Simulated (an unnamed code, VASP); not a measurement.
Cl: VASP beside the unnamed code

File INCAR:

```
SYSTEM = Cl
PREC = Accurate
ENCUT = 520
EDIFF = 1E-6
ISMEAR = -1
SIGMA = 0.02
LREAL = Auto
LASPH = .True.
NELM = 60
ALGO = Normal
ISIF = 2
LWAVE = .False.
LCHARG = .False.
GGA = PE
IVDW = 12
IBRION = 2
NSW = 35
EDIFFG = -0.3
```

File KPOINTS:

```
Automatic mesh
0
Gamma
  1 1 1
  0 0 0
```

File POSCAR:

```
Cl
1.0
    8.4343270000      0.0000000000      0.0000000000
    0.0000000000      8.4343270000      0.0000000000
    0.0000000000      0.0000000000      8.4343270000
Cl
16
Direct
    0.3320224000      0.0819326000      0.8450586000
    0.4853064000      0.2024144000      0.7069708000
    0.8950310000      0.8705427000      0.7606236000
    0.6800816000      0.8284423000      0.8560406000
    0.9676871000      0.3672670000      0.6838896000
    0.9939316000      0.3682371000      0.4464231000
    0.6095986000     -0.0075152000      0.4333235000
    0.6619601000      0.0101121000      0.2008850000
    0.1814417000      0.9985141000      0.4292772000
    0.2314381000      0.9072507000      0.2142157000
    0.8284623000      0.5347454000      0.0385952000
    0.6069102000      0.5028979000      0.1221445000
    0.2446183000      0.6429757000      0.8743967000
    0.3253785000      0.6966070000      0.6560356000
    0.2895095000      0.3490113000      0.2329174000
    0.4613428000      0.2780979000      0.3829997000
```

Input for the unnamed code:

```yaml
accuracy: low
crystal:
  lattice:
    - [8.434327, 0.0, 0.0]
    - [0.0, 8.434327, 0.0]
    - [0.0, 0.0, 8.434327]
  atoms:
    - { symbol: Cl, position: [0.3320224, 0.0819326, 0.8450586] }
    - { symbol: Cl, position: [0.4853064, 0.2024144, 0.7069708] }
    - { symbol: Cl, position: [0.895031, 0.8705427, 0.7606236] }
    - { symbol: Cl, position: [0.6800816, 0.8284423, 0.8560406] }
    - { symbol: Cl, position: [0.9676871, 0.367267, 0.6838896] }
    - { symbol: Cl, position: [0.9939316, 0.3682371, 0.4464231] }
    - { symbol: Cl, position: [0.6095986, -0.0075152, 0.4333235] }
    - { symbol: Cl, position: [0.6619601, 0.0101121, 0.200885] }
    - { symbol: Cl, position: [0.1814417, 0.9985141, 0.4292772] }
    - { symbol: Cl, position: [0.2314381, 0.9072507, 0.2142157] }
    - { symbol: Cl, position: [0.8284623, 0.5347454, 0.0385952] }
    - { symbol: Cl, position: [0.6069102, 0.5028979, 0.1221445] }
    - { symbol: Cl, position: [0.2446183, 0.6429757, 0.8743967] }
    - { symbol: Cl, position: [0.3253785, 0.696607, 0.6560356] }
    - { symbol: Cl, position: [0.2895095, 0.3490113, 0.2329174] }
    - { symbol: Cl, position: [0.4613428, 0.2780979, 0.3829997] }
basis:
  ecutwfc: 420.0
kpoints:
  mp_grid: { grid: [1, 1, 1] }
hamiltonian:
  xc: pbe
  dispersion: d3bj
scf:
  occupations: { method: fermi_dirac, width: 0.02 }
  lower_state_search: "off"
relax:
  f_tol: 0.3
  max_steps: 15
  adjacent_minimum: "off"
output:
  write_density: true
  write_potential: true
  elf: true
  volumetric_format: npy
```

Alike in both runs: task relaxation of the atoms; functional PBE; dispersion D3(BJ); k mesh 1 × 1 × 1; occupations fermi-dirac, width 0.02 eV; no spin polarisation.

```csv
,VASP,unnamed code
version,VASP 6.6.1,unnamed code
potentials or method,"VASP PAW PBE potentials, release 64 (Cl)","scalar-relativistic, plane waves, PAW"
plane-wave cutoff (eV),520,420
valence electrons in the cell,112,112
```

|  | VASP | unnamed code | unnamed code less VASP |
| --- | --- | --- | --- |
| gap on the k mesh at the Fermi level, each at its own relaxed structure (eV) | 1.86 | 1.70 | -0.154 |

The unnamed code's warnings: xc potential rough in thin density.

Time and hardware:

|  | VASP | unnamed code |
| --- | --- | --- |
| wall time | not given | 48 s |
| run on | 1 core | 1 thread |
| processor | AMD EPYC 9R45 (Zen 5) | Arm Neoverse V1 |
| launch command | `mpirun -np 1 vasp_gam > vasp.out` | `dft run input.yaml --threads 1 --pin off --max-ram 3072MiB --backend cpu --events-out ev --progress --plain --runs-dir out` |

Each run was timed once on a host shared with other jobs, which can slow it. The unnamed code's time covers its whole relaxation, of 15 steps. The unnamed code was a development build.
